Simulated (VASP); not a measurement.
A run of VASP 6.6.1:

File INCAR:

```
  PREC = Accurate
  ENCUT = 600
  EDIFF = 1E-6
  ISMEAR = 0
  SIGMA = 0.2
  LREAL = F
  LASPH = T
  NELM = 120
  ALGO = Normal
  ISIF = 2
  LWAVE = F
  LCHARG = T
  GGA = PE
  LELF = T
  LVHAR = T
  NBANDS = 31
  GGA_COMPAT = F
```

Contents of KPOINTS:

```
Automatic mesh
0
Gamma
  3 5 3
```

File POSCAR:

```
HPbNO4
1.0
    5.2164680979      0.0000000000      0.2888040918
    0.0000000000      3.2100993488      0.0000000000
    0.0415511420      0.0000000000      4.2620711821
H Pb N O
1 1 1 4
Direct
    0.0000000000      0.0000000000      0.5000000000
    0.5000000000      0.0000000000      0.5000000000
    0.0000000000      0.5000000000      0.0000000000
    0.8767655162      0.0000000000      0.7526990072
    0.6856837150      0.5000000000      0.2291055514
    0.3143162850      0.5000000000      0.7708944486
    0.1232344838      0.0000000000      0.2473009928
```

Potentials or basis: VASP PAW PBE potentials, release 64 (H, Pb_d, N, O).

Command:

```sh
$ cat potpaw_PBE.64/H/POTCAR potpaw_PBE.64/Pb_d/POTCAR potpaw_PBE.64/N/POTCAR potpaw_PBE.64/O/POTCAR > POTCAR
$ mpirun -np 1 vasp_std > vasp.out
```

Hardware: 1 thread of Intel Xeon 8481C, on a shared host.

Problem. Estimate the wall time of this run.

Solution. Run time: 61 s on 1 thread of Intel Xeon 8481C, with other jobs on the host, peak memory 0.21 GiB. Counts: scf iterations 15, k points 15.
